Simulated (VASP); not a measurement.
# AlNi (P4/mmm) in VASP: a series of runs

The runs below take AlNi through single point, with PBEsol.

Program: VASP 6.6.1. These are calculated values, not measurements. Logs are shortened: lines on timing, memory, paths and dates and some standing lists are left out, and cuts for length are marked.

## Step 1: The cell of the first run

The structure is tetragonal, space group P4/mmm (No. 123). Conventional cell: a = 2.811 Å, b = 2.811 Å, c = 3.098 Å, α = 90.00°, β = 90.00°, γ = 90.00°. Al (site symmetry 4/mmm) has 8 Ni at 2.52 Å and 6 Al at 2.81 to 3.10 Å within 3.3 Å. Ni (site symmetry 4/mmm) has 8 Al at 2.52 Å and 6 Ni at 2.81 to 3.10 Å within 3.3 Å.

## Step 2: Single point, PBEsol

File INCAR:

```
SYSTEM = AlNi
  ALGO = Fast
  EDIFF = 1E-6
  ENCUT = 520
  GGA = PS
  ISIF = 2
  ISMEAR = 0
  LASPH = .True.
  LCHARG = .True.
  LELF = .True.
  LREAL = .False.
  LVHAR = .True.
  LWAVE = .False.
  NBANDS = 14
  NELM = 100
  PREC = Accurate
  SIGMA = 0.15
```

File KPOINTS:

```
k-points
0
Gamma
  16 16 16
  0 0 0
```

File POSCAR:

```
AlNi
1.0
    1.9874914371     -1.9874386223      0.0000000000
    1.9874914371      1.9874386223      0.0000000000
    0.0000000000      0.0000000000      3.0984000000
Al Ni
1 1
Direct
    0.0000000000      0.0000000000      0.0000000000
    0.5000000000      0.5000000000      0.5000000000
```

Potentials or basis: VASP PAW PBE potentials, release 64 (Al, Ni).

Command:

```console
$ cat potpaw_PBE.64/Al/POTCAR potpaw_PBE.64/Ni/POTCAR > POTCAR
$ mpirun -np 1 vasp_std > vasp.out
```

OUTCAR:

```text
SYSTEM = AlNi
   EDIFF = 1E-6
   ENCUT = 520
   GGA = PS
   ISIF = 2
   ISMEAR = 0
   LASPH = .True.
   LREAL = .False.
   NELM = 100
   PREC = Accurate

 ion  position               nearest neighbor table
   1  0.000  0.000  0.000-   2 2.52   2 2.52   2 2.52   2 2.52   2 2.52   2 2.52   2 2.52   2 2.52

   2  0.500  0.500  0.500-   1 2.52   1 2.52   1 2.52   1 2.52   1 2.52   1 2.52   1 2.52   1 2.52

  LATTYP: Found a base centered orthorhombic cell.
 ALAT       =     3.9748772446
 B/A-ratio  =     1.0000265743
 C/A-ratio  =     0.7794957704

  Lattice vectors:

 A1 = (  -1.9874914371,  -1.9874386223,   0.0000000000)
 A2 = (   1.9874914371,  -1.9874386223,   0.0000000000)
 A3 = (   0.0000000000,   0.0000000000,   3.0984000000)

Analysis of symmetry for initial positions (statically):
=====================================================================
 Subroutine PRICEL returns:
 Original cell was already a primitive cell.

 Routine SETGRP: Setting up the symmetry group for a
 base centered orthorhombic supercell.

 Subroutine GETGRP returns: Found  8 space group operations
 (whereof  8 operations were pure point group operations)
 out of a pool of  8 trial point group operations.

The static configuration has the point symmetry D_2h.

Analysis of symmetry for dynamics (positions and initial velocities):
=====================================================================
 Subroutine PRICEL returns:
 Original cell was already a primitive cell.

 Routine SETGRP: Setting up the symmetry group for a
 base centered orthorhombic supercell.

 Subroutine GETGRP returns: Found  8 space group operations
 (whereof  8 operations were pure point group operations)
 out of a pool of  8 trial point group operations.

The dynamic configuration has the point symmetry D_2h.

 Subroutine INISYM returns: Found  8 space group operations
 (whereof  8 operations are pure point group operations),
 and found     1 'primitive' translations

----------------------------------------------------------------------------------------

                                     Primitive cell

  volume of cell :      24.4775

  direct lattice vectors                    reciprocal lattice vectors
     1.987491437 -1.987438622  0.000000000     0.251573411 -0.251580096  0.000000000
     1.987491437  1.987438622  0.000000000     0.251573411  0.251580096  0.000000000
     0.000000000  0.000000000  3.098400000     0.000000000  0.000000000  0.322747224

  length of vectors
     2.810700000  2.810700000  3.098400000     0.355783257  0.355783257  0.322747224

  position of ions in fractional coordinates (direct lattice)
     0.000000000  0.000000000  0.000000000
     0.500000000  0.500000000  0.500000000

  ion indices of the primitive-cell ions
   primitive index   ion index
                 1           1
                 2           2

----------------------------------------------------------------------------------------

 KPOINTS: k-points

Automatic generation of k-mesh.
 Grid dimensions read from file:
 generate k-points for:   16   16   16

 Generating k-lattice:

  Cartesian coordinates                     Fractional coordinates (reciprocal lattice)
     0.015723338 -0.015723756  0.000000000     0.062500000 -0.000000000  0.000000000
     0.015723338  0.015723756  0.000000000    -0.000000000  0.062500000  0.000000000
     0.000000000  0.000000000  0.020171702     0.000000000  0.000000000  0.062500000

  Length of vectors
     0.022236454  0.022236454  0.020171702

  Shift w.r.t. Gamma in fractional coordinates (k-lattice)
     0.000000000  0.000000000  0.000000000

 Subroutine IBZKPT returns following result:
 ===========================================

 Found    657 irreducible k-points:

 Following reciprocal coordinates:
            Coordinates               Weight
  0.000000  0.000000  0.000000      1.000000
  0.062500 -0.000000  0.000000      4.000000
  0.125000 -0.000000  0.000000      4.000000
  0.187500 -0.000000  0.000000      4.000000
  0.250000 -0.000000  0.000000      4.000000
  0.312500 -0.000000  0.000000      4.000000
[... 16 lines left out ...]
 -0.125000  0.062500  0.000000      4.000000
 -0.062500  0.062500  0.000000      2.000000
 [... further k-points ...]
   k-points           NKPTS =    657   k-points in BZ     NKDIM =    657   number of bands    NBANDS=     14
   number of dos      NEDOS =    301   number of ions     NIONS =      2
   total plane-waves  NPLWV =  13824
   dimension x,y,z NGX =    24 NGY =   24 NGZ =   24
   dimension x,y,z NGXF=    48 NGYF=   48 NGZF=   48
   ions per type =               1   1
   NGX,Y,Z   is equivalent  to a cutoff of  14.20, 14.20, 12.88 a.u.
   NGXF,Y,Z  is equivalent  to a cutoff of  28.39, 28.39, 25.75 a.u.
 SYSTEM =  AlNi
   PREC   = accura    normal or accurate (medium, high low for compatibility)
   ISTART =      0    job   : 0-new  1-cont  2-samecut
   ICHARG =      2    charge: 1-file 2-atom 10-const
   ISPIN  =      1    spin polarized calculation?
   LNONCOLLINEAR =      F non collinear calculations
   LSORBIT =      F    spin-orbit coupling
   LASPH  =      T    aspherical Exc in radial PAW
   ENCUT  =  520.0 eV  38.22 Ry    6.18 a.u.   5.23  5.23  5.76*2*pi/ulx,y,z
   NELM   =    100;   NELMIN=  2; NELMDL= -5     # of ELM steps
   EDIFF  = 0.1E-05   stopping-criterion for ELM
   LREAL  =      F    real-space projection
   EDIFFG = 0.1E-04   stopping-criterion for IOM
   NSW    =      0    number of steps for IOM
   IBRION =     -1    ionic relax: 0-MD 1-quasi-New 2-CG
   NFREE  =      0    steps in history (QN), initial steepest desc. (CG)
   ISIF   =      2    stress and relaxation
   ISYM   =      2    0-nonsym 1-usesym 2-fastsym
   POTIM  = 0.5000    time-step for ionic-motion
   TEBEG  =    0.0;   TEEND  =   0.0 temperature during run
   PSTRESS=    0.0 pullay stress
   NELECT =      13.0000    total number of electrons
   NUPDOWN=      -1.0000    fix difference up-down
   EMIN   =  10.00;   EMAX   =-10.00  energy-range for DOS
   EFERMI =   0.00;   METHOD = LEGACY
   ISMEAR =     0;   SIGMA  =   0.15  broadening in eV -4-tet -1-fermi 0-gaus
   EFERMI_NEDOS =   21; number of points for ismear=-14 and -15
   IALGO  =     68    algorithm
   IMIX   =      4    mixing-type and parameters
     AMIX     =   0.40;   BMIX     =  1.00
     AMIX_MAG =   1.60;   BMIX_MAG =  1.00
  volume/ion in A,a.u.               =      12.24        82.59
  Fermi-wavevector in a.u.,A,eV,Ry     =   1.325767  2.505336 23.914382  1.757657
  Thomas-Fermi vector in A             =   2.455203
   LORBIT       =      0    0 simple, 1 ext, 2 COOP (PROOUT), +10 PAW based schemes
   GGA     = PS    functional components
   LHFCALC =     F    Hartree Fock is set to
   AEXX    =    0.0000 exact exchange contribution
   IVDW    =     0    specifies the selected vdW correction
   LEPSILON=     F    determine dielectric tensor
   LRPA    =     F    only Hartree local field effects (RPA)
 non-spin polarized calculation
 RMM-DIIS sequential band-by-band and
 Gauss-broadening in eV      SIGMA  =   0.15
  energy-cutoff  :      520.00
  volume of cell :       24.48
 maximum number of plane-waves:       684
 NGX is ok and might be reduce to    24

 number of electron      12.9999997 magnetization

 Free energy of the ion-electron system (eV)
  ---------------------------------------------------
  ext. energy  EPLUGINS =         0.00000000
  ---------------------------------------------------
  free energy    TOTEN  =       -11.54093928 eV

  energy without entropy =      -11.52955280  energy(sigma->0) =      -11.53524604

 E-fermi :   9.5911     XC(G=0): -12.0535

 val. band max:        9.5910839259   @ k =   0.4375   0.3125   0.5000
 cond. band min:       9.5911423507   @ k =  -0.4375   0.3125   0.5000
 fundamental gap:      0.0000584247
 Fermi energy:         9.5911276741

 k-point     1 :       0.0000    0.0000    0.0000
  band No.  band energies     occupation
      1      -1.3768      2.00000
      2       6.3932      2.00000
      3       6.4948      2.00000
      4       8.0335      2.00000
      5       8.0336      2.00000
      6       8.2741      2.00000
      7      12.8672      0.00000
      8      16.1652      0.00000
      9      16.1654      0.00000
     10      16.8659      0.00000
     11      18.0422      0.00000
     12      23.3258      0.00000
     13      29.6337      0.00000
     14      29.6337      0.00000

 k-point     2 :       0.0625   -0.0000    0.0000
  band No.  band energies     occupation
      1      -1.3013      2.00000
      2       6.4114      2.00000
      3       6.5007      2.00000
      4       7.9840      2.00000
      5       8.0377      2.00000
      6       8.2444      2.00000
      7      12.9808      0.00000
      8      15.1669      0.00000
      9      16.2586      0.00000
     10      16.9574      0.00000
     11      18.7819      0.00000
     12      23.6839      0.00000
     13      28.5442      0.00000
     14      29.6477      0.00000

 k-point     3 :       0.1250   -0.0000    0.0000
  band No.  band energies     occupation
      1      -1.0758      2.00000
      2       6.4517      2.00000
      3       6.5172      2.00000
      4       7.8510      2.00000
      5       8.0495      2.00000
      6       8.1619      2.00000
      7      13.3066      0.00000
      8      13.6366      0.00000
      9      16.5325      0.00000
     10      17.0226      0.00000
     11      19.7455      0.00000
     12      24.7621      0.00000
     13      26.8677      0.00000
     14      29.4725      0.00000

 k-point     4 :       0.1875   -0.0000    0.0000
  band No.  band energies     occupation
      1      -0.7029      2.00000
      2       6.4272      2.00000
      3       6.5796      2.00000
      4       7.6705      2.00000
      5       8.0436      2.00000
      6       8.0673      2.00000
      7      12.1532      0.00000
      8      13.8107      0.00000
      9      16.9718      0.00000
     10      17.1050      0.00000
     11      20.4585      0.00000
     12      25.2058      0.00000
     13      26.4165      0.00000
     14      27.8724      0.00000

 k-point     5 :       0.2500   -0.0000    0.0000
  band No.  band energies     occupation
      1      -0.1870      2.00000
      2       6.2474      2.00000
      3       6.6786      2.00000
      4       7.4795      2.00000
      5       7.9110      2.00000
      6       8.0883      2.00000
      7      10.8850      0.00000
      8      14.4585      0.00000
      9      17.2111      0.00000
     10      17.5574      0.00000
     11      21.0328      0.00000
[... 276 lines left out ...]
 k-point    22 :      -0.1875    0.0625    0.0000
  band No.  band energies     occupation
      1      -0.6288      2.00000
      2       6.4483      2.00000
      3       6.5912      2.00000
      4       7.6740      2.00000
      5       8.0055      2.00000
      6       8.0271      2.00000
      7      12.2079      0.00000
      8      13.9154      0.00000
      9      15.9063      0.00000
     10      17.5182      0.00000
     11      21.2083      0.00000
     12      25.2564      0.00000
     13      26.4293      0.00000
     14      26.9251      0.00000

 k-point    23 :      -0.1250    0.0625    0.0000
  band No.  band energies     occupation
      1      -1.0010      2.00000
      2       6.4700      2.00000
      3       6.5269      2.00000
      4       7.8505      2.00000
      5       8.0093      2.00000
      6       8.1273      2.00000
      7      13.4155      0.00000
      8      13.6749      0.00000
      9      15.5667      0.00000
     10      17.3431      0.00000
     11      20.4328      0.00000
     12      24.9493      0.00000
     13      26.9139      0.00000
     14      28.4157      0.00000

 k-point    24 :      -0.0625    0.0625    0.0000
  band No.  band energies     occupation
      1      -1.2260      2.00000
      2       6.4295      2.00000
      3       6.5077      2.00000
      4       7.9703      2.00000
      5       8.0073      2.00000
      6       8.2134      2.00000
      7      13.0931      0.00000
      8      15.0241      0.00000
      9      15.5012      0.00000
     10      17.1867      0.00000
     11      19.4280      0.00000
     12      23.9895      0.00000
     13      28.5097      0.00000
     14      28.6590      0.00000

 [... further k-points ...]

------------------------ aborting loop because EDIFF is reached ----------------------------------------

  FORCE on cell =-STRESS in cart. coord.  units (eV):
  Direction    XX          YY          ZZ          XY          YZ          ZX
  --------------------------------------------------------------------------------------
  -------------------------------------------------------------------------------------
  Total       -0.6846613     -0.6838541     -1.4514855      0.0000000      0.0000000      0.0000000
  in kB      -44.8146367    -44.7618044    -95.0072641      0.0000000      0.0000000      0.0000000
  external PRESSURE =     -61.5279017 kB  Pullay stress =       0.0000000 kB

 VOLUME and BASIS-vectors are now :
 -----------------------------------------------------------------------------
  energy-cutoff  :      520.00
  volume of cell :       24.48
      direct lattice vectors                 reciprocal lattice vectors
     1.987491437 -1.987438622  0.000000000     0.251573411 -0.251580096  0.000000000
     1.987491437  1.987438622  0.000000000     0.251573411  0.251580096  0.000000000
     0.000000000  0.000000000  3.098400000     0.000000000  0.000000000  0.322747224

 POSITION                                       TOTAL-FORCE (eV/Angst)
 -----------------------------------------------------------------------------------
      0.00000      0.00000      0.00000         0.000000      0.000000      0.000000
      1.98749      0.00000      1.54920         0.000000      0.000000      0.000000
 -----------------------------------------------------------------------------------
    total drift:                                0.000000     -0.000000     -0.000000

  FREE ENERGIE OF THE ION-ELECTRON SYSTEM (eV)
  ---------------------------------------------------
  free  energy   TOTEN  =       -11.5409392783 eV

  energy  without entropy=      -11.5295527977  energy(sigma->0) =      -11.53524604
```

It took 89 s on 1 thread of Intel Xeon 6975P-C (Granite Rapids), shared host; peak memory 0.33 GiB.

Results:

- Free energy: -11.5409 eV
- Pressure: -6.2 GPa
- Band gap on the k mesh: zero (an odd number of electrons rules out a gap without spin polarisation)

Stress tensor (GPa, compression positive):
```
-4.48  0.00  0.00
 0.00 -4.48  0.00
 0.00  0.00 -9.50
```

Levels at points of the mesh, in eV from the Fermi level:
```tsv
k point	band 3	band 4	band 5	band 6	band 7	band 8	band 9	band 10	band 11	band 12
(0.00, 0.00, 0.00)	-3.10	-1.56	-1.56	-1.32	3.28	6.57	6.57	7.27	8.45	13.73
(0.50, 0.00, 0.00)	-2.64	-2.53	-2.00	-1.45	-0.40	8.00	8.01	9.30	11.11	11.97
(0.50, 0.50, 0.00)	-2.37	-2.37	-2.26	-2.26	-0.84	2.00	2.95	10.67	13.56	13.56
(0.00, 0.00, 0.50)	-2.78	-2.01	-2.01	-1.27	-1.09	8.33	10.75	10.75	11.02	11.02
(0.50, 0.00, 0.50)	-3.23	-2.76	-1.91	-1.84	-1.11	1.24	2.10	12.91	15.20	15.72
(0.50, 0.50, 0.50)	-3.96	-1.09	-0.83	1.91	2.12	2.12	3.58	4.03	4.03	5.05
```

Caveat: the stress differs along the axes, from -10 to -4 GPa; the PAW data sets were made with another functional, which shifts forces and pressure a little. Spin polarisation is off, so any magnetic state and its effect on volume and gap are missing.

## Step 3: Single point, PBEsol

File INCAR:

```
ALGO = Fast
EDIFF = 1E-6
ENCUT = 520
GGA = PS
ISIF = 2
ISMEAR = 0
LASPH = True
LCHARG = False
LREAL = False
LWAVE = False
NBANDS = 14
NELM = 60
PREC = Accurate
SIGMA = 0.15
```

File KPOINTS:

```
k-points
0
Gamma
  16 16 16
```

File POSCAR:

```
AlNi
1.0
    2.1222677803     -2.1222113841      0.0000000000
    2.1222677803      2.1222113841      0.0000000000
    0.0000000000      0.0000000000      2.7159000000
Al Ni
1 1
Direct
    0.0000000000      0.0000000000      0.0000000000
    0.5000000000      0.5000000000      0.5000000000
```

Potentials or basis: VASP PAW PBE potentials, release 64 (Al, Ni).

Command:

```console
$ cat potpaw_PBE.64/Al/POTCAR potpaw_PBE.64/Ni/POTCAR > POTCAR
$ mpirun -np 1 vasp_std > vasp.out
```

It took 72 s on 1 thread of Intel Xeon 6975P-C (Granite Rapids), shared host; peak memory 0.33 GiB.

Results (log left out):

```yaml
Free_energy: -11.5254 eV
Pressure: -6.2 GPa
Band_gap_on_the_k_mesh: zero (an odd number of electrons rules out a gap without spin polarisation)
```

Stress tensor (GPa, compression positive):
```
-9.45  0.00  0.00
 0.00 -9.45  0.00
 0.00  0.00  0.24
```

Levels at points of the mesh, in eV from the Fermi level:
| k point | band 5 | band 6 | band 7 | band 8 | band 9 | band 10 |
| --- | --- | --- | --- | --- | --- | --- |
| (0.00, 0.00, 0.00) | -1.39 | -1.39 | 4.25 | 4.25 | 7.64 | 7.90 |
| (0.50, 0.00, 0.00) | -1.83 | -1.33 | -0.88 | 7.96 | 8.66 | 9.40 |
| (0.50, 0.50, 0.00) | -1.74 | -1.74 | -1.13 | 0.79 | 1.80 | 13.82 |
| (0.00, 0.00, 0.50) | -2.38 | -1.54 | -0.18 | 8.34 | 9.09 | 9.10 |
| (0.50, 0.00, 0.50) | -2.22 | -2.10 | -0.98 | 1.82 | 2.66 | 11.34 |
| (0.50, 0.50, 0.50) | -0.88 | 1.98 | 1.98 | 2.15 | 3.57 | 3.66 |

Caveat: the stress differs along the axes, from -9 to 0 GPa; the PAW data sets were made with another functional, which shifts forces and pressure a little.
